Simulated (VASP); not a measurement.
Write the native input for VASP 6.6.1 that does the following.

| Property | Result |
| --- | --- |
| Task | single point |
| Functional | PBE |
| Potentials or basis | VASP PAW PBE potentials, release 64 (Cl, O) |
| Cutoff | 600 eV |
| k mesh | 31 × 31 × 31 |
| Occupations | fermi-dirac, width 0.0612256 eV |
| Spin | no spin polarisation |
| Dipole correction | no |
| Further INCAR settings | ALGO = Normal; EDIFF = 1e-06; NBANDS = 17 |

The structure of Cl2O (antifluorite type) lies in POSCAR:

```
Cl2O
1.0
    0.0000000000      3.0692285762      3.0692285762
    3.0692285762      0.0000000000      3.0692285762
    3.0692285762      3.0692285762      0.0000000000
Cl O
2 1
Direct
    0.2500000000      0.2500000000      0.2500000000
    0.7500000000      0.7500000000      0.7500000000
    0.0000000000      0.0000000000      0.0000000000
```

These files were run (other wordings do the same):

INCAR

```
SYSTEM = Cl2O
PREC     = Accurate       ! precision mode
ENCUT    = 600            ! plane-wave cutoff, eV
EDIFF    = 1E-6           ! SCF threshold, eV
ISMEAR   = -1             ! smearing method
SIGMA    = 0.06122561905347299 ! smearing width, eV
LREAL    = .FALSE.        ! projectors in reciprocal space
LASPH    = .TRUE.         ! aspherical terms in the spheres
NELM     = 120            ! most SCF steps
ALGO     = Normal         ! electronic algorithm
ISIF     = 2              ! what is computed and relaxed
LWAVE    = .FALSE.        ! write WAVECAR
LCHARG   = .TRUE.         ! write CHGCAR
GGA      = PE             ! functional
LELF     = .TRUE.         ! ELF
LVHAR    = .TRUE.       
NBANDS   = 17             ! bands
GGA_COMPAT= .FALSE.
```

KPOINTS

```
Automatic mesh
0
G
  31 31 31
  0 0 0
```

Potentials or basis: VASP PAW PBE potentials, release 64 (Cl, O).

Run with:

```bash
$ cat potpaw_PBE.64/Cl/POTCAR potpaw_PBE.64/O/POTCAR > POTCAR
$ mpirun -np 1 vasp_std > vasp.out
```

It gave:

```json
{"Pressure": "-2.2 GPa", "Band gap on the k mesh": "zero (bands 10 and 11 overlap by 0.28 eV)"}
```

It took 30 min on 1 thread of Oxide Virtual Turin-like Processor, on a shared host, peak memory 0.8 GiB.
